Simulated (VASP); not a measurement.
# WS2 (Tungstenite) in VASP: further runs

The runs below take WS2 (Tungstenite) through single point, relaxation of the atoms, with PBE+D3(BJ).

Program: VASP 6.6.1. These are calculated values, not measurements. Logs are shortened: lines on timing, memory, paths and dates and some standing lists are left out, and cuts for length are marked.

### 1 The cell of the first run

The cell holds a slab with vacuum, 3 atoms: a = 3.159 Å, b = 3.159 Å, c = 32.300 Å, α = 90.00°, β = 90.00°, γ = 120.00°.

### 2 Single point, PBE+D3(BJ)

Input file INCAR:

```
PREC     = Accurate       # precision mode
ENCUT    = 520            # plane-wave cutoff, eV
EDIFF    = 1E-7           # SCF threshold, eV
ISMEAR   = 0              # smearing method
SIGMA    = 0.02           # smearing width, eV
LREAL    = F              # projectors in reciprocal space
LASPH    = T              # aspherical terms in the spheres
NELM     = 100            # most SCF steps
ALGO     = Normal         # electronic algorithm
ISIF     = 2              # what is computed and relaxed
LWAVE    = F              # write WAVECAR
LCHARG   = T              # write CHGCAR
LDIPOL   = T            
IDIPOL   = 3            
DIPOL    = 0.5 0.5 0.500
GGA      = PE             # functional
IVDW     = 12             # dispersion correction
LELF     = T              # ELF
LVHAR    = T            
LVACPOTAV= T            
NBANDS   = 20             # bands
```

Input file KPOINTS:

```
regular mesh
0
Gamma
  12 12 1
```

Input file POSCAR:

```
WS2
1.0
    3.1593824567      0.0000000000      0.0000000000
   -1.5796912283      2.7361054677      0.0000000000
    0.0000000000      0.0000000000     32.2996392432
S W
2 1
Direct
    0.3333333333      0.6666666667      0.4512038809
    0.3333333333      0.6666666667      0.5487961191
    0.6666666667      0.3333333333      0.5000000000
```

Potentials or basis: VASP PAW PBE potentials, release 64 (S, W_sv).

Run with:

```bash
cat potpaw_PBE.64/S/POTCAR potpaw_PBE.64/W_sv/POTCAR > POTCAR
mpirun -np 1 vasp_std > vasp.out
```

OUTCAR:

```text
PREC = Accurate
   ENCUT = 520
   EDIFF = 1E-7
   ISMEAR = 0
   LREAL = F
   LASPH = T
   NELM = 100
   ISIF = 2
   GGA = PE
   IVDW = 12
 IVDW          = 12

 ion  position               nearest neighbor table
   1  0.333  0.667  0.451-   3 2.41   3 2.41   3 2.41
   2  0.333  0.667  0.549-   3 2.41   3 2.41   3 2.41
   3  0.667  0.333  0.500-   1 2.41   2 2.41   1 2.41   2 2.41   1 2.41   2 2.41

  LATTYP: Found a hexagonal cell.
 ALAT       =     3.1593824567
 C/A-ratio  =    10.2234027332

  Lattice vectors:

 A1 = (   3.1593824567,   0.0000000000,   0.0000000000)
 A2 = (  -1.5796912283,   2.7361054677,   0.0000000000)
 A3 = (   0.0000000000,   0.0000000000,  32.2996392432)

Analysis of symmetry for initial positions (statically):
=====================================================================
 Subroutine PRICEL returns:
 Original cell was already a primitive cell.

 Routine SETGRP: Setting up the symmetry group for a
 hexagonal supercell.

 Subroutine GETGRP returns: Found 12 space group operations
 (whereof 12 operations were pure point group operations)
 out of a pool of 24 trial point group operations.

The static configuration has the point symmetry D_3h.

Analysis of symmetry for dynamics (positions and initial velocities):
=====================================================================
 Subroutine PRICEL returns:
 Original cell was already a primitive cell.

 Routine SETGRP: Setting up the symmetry group for a
 hexagonal supercell.

 Subroutine GETGRP returns: Found 12 space group operations
 (whereof 12 operations were pure point group operations)
 out of a pool of 24 trial point group operations.

The dynamic configuration has the point symmetry D_3h.

 Subroutine INISYM returns: Found 12 space group operations
 (whereof 12 operations are pure point group operations),
 and found     1 'primitive' translations

----------------------------------------------------------------------------------------

                                     Primitive cell

  volume of cell :     279.2111

  direct lattice vectors                    reciprocal lattice vectors
     3.159382457  0.000000000  0.000000000     0.316517552  0.182741494  0.000000000
    -1.579691228  2.736105468  0.000000000     0.000000000  0.365482987  0.000000000
     0.000000000  0.000000000 32.299639243     0.000000000  0.000000000  0.030960098

  length of vectors
     3.159382457  3.159382457 32.299639243     0.365482987  0.365482987  0.030960098

  position of ions in fractional coordinates (direct lattice)
     0.333333333  0.666666667  0.451203881
     0.333333333  0.666666667  0.548796119
     0.666666667  0.333333333  0.500000000

  ion indices of the primitive-cell ions
   primitive index   ion index
                 1           1
                 2           2
                 3           3

----------------------------------------------------------------------------------------

 KPOINTS: regular mesh

Automatic generation of k-mesh.
 Grid dimensions read from file:
 generate k-points for:   12   12    1

 Generating k-lattice:

  Cartesian coordinates                     Fractional coordinates (reciprocal lattice)
     0.026376463  0.015228458  0.000000000     0.083333333  0.000000000  0.000000000
     0.000000000  0.030456916  0.000000000     0.000000000  0.083333333  0.000000000
     0.000000000  0.000000000  0.030960098     0.000000000  0.000000000  1.000000000

  Length of vectors
     0.030456916  0.030456916  0.030960098

  Shift w.r.t. Gamma in fractional coordinates (k-lattice)
     0.000000000  0.000000000  0.000000000

 Subroutine IBZKPT returns following result:
 ===========================================

 Found     19 irreducible k-points:

 Following reciprocal coordinates:
            Coordinates               Weight
  0.000000  0.000000  0.000000      1.000000
  0.083333  0.000000  0.000000      6.000000
  0.166667  0.000000  0.000000      6.000000
  0.250000 -0.000000  0.000000      6.000000
  0.333333  0.000000  0.000000      6.000000
  0.416667 -0.000000  0.000000      6.000000
[... 11 lines left out ...]
  0.333333  0.250000  0.000000     12.000000
  0.333333  0.333333  0.000000      2.000000
   k-points           NKPTS =     19   k-points in BZ     NKDIM =     19   number of bands    NBANDS=     20
   number of dos      NEDOS =    301   number of ions     NIONS =      3
   total plane-waves  NPLWV = 138240
   dimension x,y,z NGX =    24 NGY =   24 NGZ =  240
   dimension x,y,z NGXF=    48 NGYF=   48 NGZF=  480
   ions per type =               2   1
   NGX,Y,Z   is equivalent  to a cutoff of  12.63, 12.63, 12.35 a.u.
   NGXF,Y,Z  is equivalent  to a cutoff of  25.26, 25.26, 24.71 a.u.
 SYSTEM =  unknown system
   PREC   = accura    normal or accurate (medium, high low for compatibility)
   ISTART =      0    job   : 0-new  1-cont  2-samecut
   ICHARG =      2    charge: 1-file 2-atom 10-const
   ISPIN  =      1    spin polarized calculation?
   LNONCOLLINEAR =      F non collinear calculations
   LSORBIT =      F    spin-orbit coupling
   LASPH  =      T    aspherical Exc in radial PAW
   ENCUT  =  520.0 eV  38.22 Ry    6.18 a.u.   5.87  5.87 60.06*2*pi/ulx,y,z
   NELM   =    100;   NELMIN=  2; NELMDL= -5     # of ELM steps
   EDIFF  = 0.1E-06   stopping-criterion for ELM
   LREAL  =      F    real-space projection
   EDIFFG = 0.1E-05   stopping-criterion for IOM
   NSW    =      0    number of steps for IOM
   IBRION =     -1    ionic relax: 0-MD 1-quasi-New 2-CG
   NFREE  =      0    steps in history (QN), initial steepest desc. (CG)
   ISIF   =      2    stress and relaxation
   ISYM   =      2    0-nonsym 1-usesym 2-fastsym
   POTIM  = 0.5000    time-step for ionic-motion
   TEBEG  =    0.0;   TEEND  =   0.0 temperature during run
   PSTRESS=    0.0 pullay stress
   NELECT =      26.0000    total number of electrons
   NUPDOWN=      -1.0000    fix difference up-down
   EMIN   =  10.00;   EMAX   =-10.00  energy-range for DOS
   EFERMI =   0.00;   METHOD = LEGACY
   ISMEAR =     0;   SIGMA  =   0.02  broadening in eV -4-tet -1-fermi 0-gaus
   EFERMI_NEDOS =   21; number of points for ismear=-14 and -15
   IALGO  =     38    algorithm
   IMIX   =      4    mixing-type and parameters
     AMIX     =   0.40;   BMIX     =  1.00
     AMIX_MAG =   1.60;   BMIX_MAG =  1.00
  volume/ion in A,a.u.               =      93.07       628.07
  Fermi-wavevector in a.u.,A,eV,Ry     =   0.742030  1.402234  7.491492  0.550609
  Thomas-Fermi vector in A             =   1.836812
   LORBIT       =      0    0 simple, 1 ext, 2 COOP (PROOUT), +10 PAW based schemes
   GGA     = PE    functional components
   LHFCALC =     F    Hartree Fock is set to
   AEXX    =    0.0000 exact exchange contribution
   IVDW    =    12    specifies the selected vdW correction
   LEPSILON=     F    determine dielectric tensor
   LRPA    =     F    only Hartree local field effects (RPA)
 non-spin polarized calculation
 Gauss-broadening in eV      SIGMA  =   0.02
  energy-cutoff  :      520.00
  volume of cell :      279.21
 maximum number of plane-waves:      7560
 NGX is ok and might be reduce to    24
   NGX = 11   NGY = 11   NGZ =121

 dipolmoment           0.000000      0.000000      0.000000 electrons x Angstroem

 number of electron      26.0000000 magnetization

 dipolmoment           0.000000      0.000000     -0.000000 electrons x Angstroem

 Free energy of the ion-electron system (eV)
  ---------------------------------------------------
  ext. energy  EPLUGINS =         0.00000000
  ---------------------------------------------------
  free energy    TOTEN  =       -23.66533444 eV

  energy without entropy =      -23.66533444  energy(sigma->0) =      -23.66533444

 E-fermi :  -3.1370     XC(G=0):  -2.4265

 val. band max:       -3.2706030727   @ k =   0.3333   0.3333   0.0000
 cond. band min:      -1.3468201153   @ k =   0.3333   0.3333   0.0000
 fundamental gap:      1.9237829573
 Fermi energy:        -3.1369785755

 k-point     1 :       0.0000    0.0000    0.0000
  band No.  band energies     occupation
      1     -77.2783      2.00000
      2     -41.5296      2.00000
      3     -41.3558      2.00000
      4     -41.3558      2.00000
      5     -18.0936      2.00000
      6     -16.4697      2.00000
[... 12 lines left out ...]
     19       2.0163      0.00000
     20       2.3443      0.00000

 k-point     2 :       0.0833    0.0000    0.0000
  band No.  band energies     occupation
      1     -77.2770      2.00000
      2     -41.5252      2.00000
      3     -41.3803      2.00000
      4     -41.3615      2.00000
      5     -17.9762      2.00000
      6     -16.4255      2.00000
[... 12 lines left out ...]
     19       2.1571      0.00000
     20       2.5575      0.00000

 k-point     3 :       0.1667    0.0000    0.0000
  band No.  band energies     occupation
      1     -77.2736      2.00000
      2     -41.5131      2.00000
      3     -41.4468      2.00000
      4     -41.3770      2.00000
      5     -17.6416      2.00000
      6     -16.2999      2.00000
[... 12 lines left out ...]
     19       2.5658      0.00000
     20       2.9927      0.00000

 k-point     4 :       0.2500   -0.0000    0.0000
  band No.  band energies     occupation
      1     -77.2690      2.00000
      2     -41.5365      2.00000
      3     -41.4966      2.00000
      4     -41.3981      2.00000
      5     -17.1434      2.00000
      6     -16.1150      2.00000
[... 12 lines left out ...]
     19       3.2002      0.00000
     20       3.6772      0.00000

 k-point     5 :       0.3333    0.0000    0.0000
  band No.  band energies     occupation
      1     -77.2644      2.00000
      2     -41.6248      2.00000
      3     -41.4800      2.00000
      4     -41.4191      2.00000
      5     -16.5777      2.00000
      6     -15.9109      2.00000
[... 12 lines left out ...]
     19       3.9011      0.00000
     20       4.0378      0.00000

 k-point     6 :       0.4167   -0.0000    0.0000
  band No.  band energies     occupation
      1     -77.2610      2.00000
      2     -41.6886      2.00000
      3     -41.4679      2.00000
      4     -41.4345      2.00000
      5     -16.0978      2.00000
      6     -15.7463      2.00000
[... 12 lines left out ...]
     19       4.2536      0.00000
     20       4.3458      0.00000

 k-point     7 :       0.5000   -0.0000    0.0000
  band No.  band energies     occupation
      1     -77.2597      2.00000
      2     -41.7118      2.00000
      3     -41.4634      2.00000
      4     -41.4401      2.00000
      5     -15.9017      2.00000
      6     -15.6821      2.00000
[... 12 lines left out ...]
     19       4.3761      0.00000
     20       4.5955      0.00000
[... 162 lines left out ...]
 k-point    15 :       0.3333    0.1667    0.0000
  band No.  band energies     occupation
      1     -77.2597      2.00000
      2     -41.6674      2.00000
      3     -41.4862      2.00000
      4     -41.4634      2.00000
      5     -15.9268      2.00000
      6     -15.6628      2.00000
[... 12 lines left out ...]
     19       4.9452      0.00000
     20       5.1726      0.00000

 k-point    16 :       0.4167    0.1667    0.0000
  band No.  band energies     occupation
      1     -77.2587      2.00000
      2     -41.6828      2.00000
      3     -41.4960      2.00000
      4     -41.4596      2.00000
      5     -15.7542      2.00000
      6     -15.6010      2.00000
[... 12 lines left out ...]
     19       5.3291      0.00000
     20       5.9019      0.00000

 k-point    17 :       0.2500    0.2500    0.0000
  band No.  band energies     occupation
      1     -77.2597      2.00000
      2     -41.6463      2.00000
      3     -41.5079      2.00000
      4     -41.4634      2.00000
      5     -15.9350      2.00000
      6     -15.6564      2.00000
[... 12 lines left out ...]
     19       4.7649      0.00000
     20       5.1843      0.00000

 k-point    18 :       0.3333    0.2500    0.0000
  band No.  band energies     occupation
      1     -77.2580      2.00000
      2     -41.6505      2.00000
      3     -41.5438      2.00000
      4     -41.4574      2.00000
      5     -15.6689      2.00000
      6     -15.5513      2.00000
[... 12 lines left out ...]
     19       4.5077      0.00000
     20       5.8558      0.00000

 k-point    19 :       0.3333    0.3333    0.0000
  band No.  band energies     occupation
      1     -77.2574      2.00000
      2     -41.6218      2.00000
      3     -41.5875      2.00000
      4     -41.4551      2.00000
      5     -15.5721      2.00000
      6     -15.5068      2.00000
[... 12 lines left out ...]
     19       3.8878      0.00000
     20       6.0656      0.00000

------------------------ aborting loop because EDIFF is reached ----------------------------------------

 vacuum level on the upper side and lower side of the slab       (xc-potential included)        -0.117        -0.117

 Edisp (eV)   -0.92978

 E8    (eV) :    -0.4184

  FORCE on cell =-STRESS in cart. coord.  units (eV):
  Direction    XX          YY          ZZ          XY          YZ          ZX
  --------------------------------------------------------------------------------------
  -------------------------------------------------------------------------------------
  Total      -0.00773    -0.00773    -0.01791    -0.00000     0.00000     0.00000
  in kB      -0.04438    -0.04438    -0.10279    -0.00000     0.00000     0.00000
  external pressure =       -0.06 kB  Pullay stress =        0.00 kB

 VOLUME and BASIS-vectors are now :
 -----------------------------------------------------------------------------
  energy-cutoff  :      520.00
  volume of cell :      279.21
      direct lattice vectors                 reciprocal lattice vectors
     3.159382457  0.000000000  0.000000000     0.316517552  0.182741494  0.000000000
    -1.579691228  2.736105468  0.000000000     0.000000000  0.365482987  0.000000000
     0.000000000  0.000000000 32.299639243     0.000000000  0.000000000  0.030960098

 POSITION                                       TOTAL-FORCE (eV/Angst)
 -----------------------------------------------------------------------------------
     -0.00000      1.82407     14.57372        -0.000000     -0.000000     -0.003183
     -0.00000      1.82407     17.72592        -0.000000      0.000000      0.003183
      1.57969      0.91204     16.14982         0.000000      0.000000      0.000000
 -----------------------------------------------------------------------------------
    total drift:                                0.000000     -0.000000      0.000000

  FREE ENERGIE OF THE ION-ELECTRON SYSTEM (eV)
  ---------------------------------------------------
  free  energy   TOTEN  =       -24.5951105643 eV

  energy  without entropy=      -24.5951105643  energy(sigma->0) =      -24.59511056

 vacuum level on the upper side and lower side of the slab         2.383         2.383
```

It took 3.3 min on 1 thread of Intel Xeon Platinum 8175M at 2.50GHz (Skylake/Cascade Lake), shared host; peak memory 0.42 GiB.

What came out:

* Free energy: -24.5951 eV
* Largest force: 0.003 eV/Å
* Band gap on the k mesh: 1.92 eV, direct
* Dispersion energy per atom: -0.310 eV
* Ionisation potential of the upper face: 5.65 eV

Forces in eV/Å, atoms in the order of the input:
```
S    0.000  0.000 -0.003
S    0.000  0.000  0.003
W    0.000  0.000  0.000
```

Levels at points of the mesh, in eV from the valence-band top:
| k point | band 9 | band 10 | band 11 | band 12 | band 13 | band 14 | band 15 | band 16 | band 17 | band 18 |
| --- | --- | --- | --- | --- | --- | --- | --- | --- | --- | --- |
| (0.00, 0.00, 0.00) | -2.81 | -2.21 | -1.57 | -1.57 | -0.14 | 2.94 | 2.94 | 3.07 | 3.07 | 5.01 |
| (0.50, 0.00, 0.00) | -4.47 | -3.40 | -2.22 | -1.22 | -0.96 | 2.95 | 3.37 | 4.06 | 4.75 | 5.17 |

Caveat: spin-orbit coupling is left out, which moves the levels of the heavy elements.

### 3 Single point, PBE+D3(BJ)

Input file INCAR:

```
PREC = Accurate ; ENCUT = 520
EDIFF = 1E-7 ; ISMEAR = 0
SIGMA = 0.02 ; LREAL = False
LASPH = True ; NELM = 100
ALGO = Normal ; ISIF = 2
LWAVE = False ; LCHARG = False
LDIPOL = True ; IDIPOL = 3
DIPOL = 0.5 0.5 0.500 ; GGA = PE
IVDW = 12 ; NBANDS = 49
```

Input file KPOINTS:

```
Automatic mesh
0
Gamma
  12 12 1
```

Input file POSCAR:

```
WS2
1.0
    3.1560478611      0.0000000000      0.0000000000
   -1.5780239305      2.7332176233      0.0000000000
    0.0000000000      0.0000000000     56.5862238292
S W
6 3
Direct
    0.3333333333      0.6666666667      0.3647413247
    0.3333333333      0.6666666667      0.4204337277
    0.6666666667      0.3333333333      0.4721831040
    0.6666666667      0.3333333333      0.5278168960
    0.3333333333      0.6666666667      0.5795662723
    0.3333333333      0.6666666667      0.6352586753
    0.6666666667      0.3333333333      0.3926038123
    0.3333333333      0.6666666667      0.5000000000
    0.6666666667      0.3333333333      0.6073961877
```

Potentials or basis: VASP PAW PBE potentials, release 64 (S, W_sv).

Run with:

```bash
cat potpaw_PBE.64/S/POTCAR potpaw_PBE.64/W_sv/POTCAR > POTCAR
mpirun -np 1 vasp_std > vasp.out
```

Wall time 20 min (1 thread of Intel Xeon Platinum 8375C at 2.90GHz (Ice Lake), shared host); peak memory 0.75 GiB.

The run converged. Its results:

```
Free energy                : -74.3691 eV
Largest force              : 0.006 eV/Å
Band gap on the k mesh     : 1.15 eV, indirect (least direct gap 1.86 eV)
Dispersion energy per atom : -0.391 eV
```

Forces on the atoms (eV/Å):
```
S    0.000  0.000 -0.006
S    0.000  0.000  0.003
S    0.000  0.000 -0.005
S    0.000  0.000  0.005
S    0.000  0.000 -0.003
S    0.000  0.000  0.006
W    0.000  0.000  0.000
W    0.000  0.000  0.000
W    0.000  0.000  0.000
```

Levels at points of the mesh, in eV from the valence-band top:
| k point | band 36 | band 37 | band 38 | band 39 | band 40 | band 41 | band 42 | band 43 |
| --- | --- | --- | --- | --- | --- | --- | --- | --- |
| (0.00, 0.00, 0.00) | -1.90 | -0.96 | -0.36 | 0.00 | 2.37 | 2.37 | 2.38 | 2.38 |
| (0.50, 0.00, 0.00) | -1.69 | -1.61 | -1.51 | -1.46 | 2.40 | 2.43 | 2.44 | 2.72 |

Caveat: spin-orbit coupling is left out, which moves the levels of the heavy elements.

(Part 1 of 2 ends here.)
